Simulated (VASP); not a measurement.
# Ru6C: single point with LDA

Ru6C, a slab with vacuum:

```
Ru C
1.0
     2.67406    0.00000    0.00000
     0.00000    4.22676    0.00000
     0.00000    0.00000   20.75123
Ru C
6 1
Direct
  0.00000 0.75000 0.19276
  0.50000 0.25000 0.22996
  0.50000 0.75000 0.30436
  0.00000 0.25000 0.33972
  0.00000 0.75000 0.41492
  0.50000 0.25000 0.44582
  0.83333 0.45000 0.50269
```

* Program: VASP 6.6.1
* Task: single point
* Functional: LDA
* Potentials or basis: VASP PAW LDA potentials, release 64 (Ru_pv, C)
* Cutoff: 520 eV
* k mesh: 10 × 6 × 1
* Occupations: gaussian, width 0.1 eV
* Spin: no spin polarisation

```
Largest force          : 2.824 eV/Å
Band gap on the k mesh : zero (bands 44 and 45 overlap by 1.36 eV)
```

Forces on the atoms (eV/Å):
```
Ru  -0.011  0.077  0.858
Ru   0.055 -0.054 -0.520
Ru  -0.067 -0.119 -0.116
Ru  -0.202 -0.002 -1.464
Ru  -0.587 -0.207  0.154
Ru  -1.346 -1.501  0.846
C    2.157  1.807  0.242
```

Levels at points of the mesh, in eV from the Fermi level:
| k point | band 41 | band 42 | band 43 | band 44 | band 45 | band 46 | band 47 | band 48 |
| --- | --- | --- | --- | --- | --- | --- | --- | --- |
| (0.00, 0.00, 0.00) | -1.57 | -1.26 | -1.01 | -0.86 | -0.68 | -0.18 | 0.58 | 0.97 |
| (0.50, 0.00, 0.00) | -0.52 | 0.09 | 0.15 | 0.54 | 0.91 | 1.36 | 1.41 | 1.78 |
| (0.00, 0.50, 0.00) | -1.21 | -0.82 | -0.64 | -0.27 | 0.22 | 0.41 | 0.47 | 0.65 |
| (0.50, 0.50, 0.00) | -0.31 | -0.11 | 0.49 | 0.63 | 0.90 | 1.17 | 1.41 | 1.61 |

Wall time 17 min on 1 thread of Intel(R) Xeon(R) Platinum 8375C CPU @ 2.90GHz (Ice Lake) (shared host), peak memory 0.44 GiB.
